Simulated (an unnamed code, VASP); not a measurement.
# Ta: VASP beside the unnamed code

```xyz
1
Lattice="-1.6264 1.6264 1.6264 1.6264 -1.6264 1.6264 1.6264 1.6264 -1.6264" Properties=species:S:1:pos:R:3 pbc="T T T"
Ta    0.0000    0.0000    0.0000
```

Alike in both runs: functional LDA; k mesh 16 × 16 × 16; occupations gaussian, width 0.1 eV; no spin polarisation.

The unnamed code relaxed the structure, and its values are those at the end. VASP's run is a single point on that final structure, the one shown.

|  | VASP | unnamed code |
| --- | --- | --- |
| version | VASP 6.6.1 | unnamed code |
| potentials or method | VASP PAW LDA potentials, release 64 (Ta_pv), cutoff 520 eV | scalar-relativistic, plane waves, PAW |
| valence electrons in the cell | 11 | 13 |

The unnamed code gave:

```
gap on the k mesh at the Fermi level (eV) : none
pressure (GPa)                            : 0.0
```

What did VASP give for the same quantities?

gap on the k mesh at the Fermi level (eV): none; pressure (GPa): 0.9.

LDA's correlation is that of Perdew and Zunger in VASP and of Perdew and Wang (1992) in the unnamed code. A gap of «none» marks a metal or a gap that the smearing closes. VASP's potentials hold 11 valence electrons a cell and the unnamed code's 13, so a difference there can come from the potentials and not from the codes.

Neither program's run includes spin-orbit coupling.

Cost of the runs:

- unnamed code: 4.2 s of wall time on 3 threads of an Intel Xeon at 2.3 GHz, started by `dft run input.yaml --threads 3 --pin off --max-ram 6144MiB --backend cpu --events-out ev --progress --plain --runs-dir out`.

Each time is that of a single run on a shared host, so it is rough. The unnamed code's time covers its whole relaxation, of 5 steps. The unnamed code was a development build.
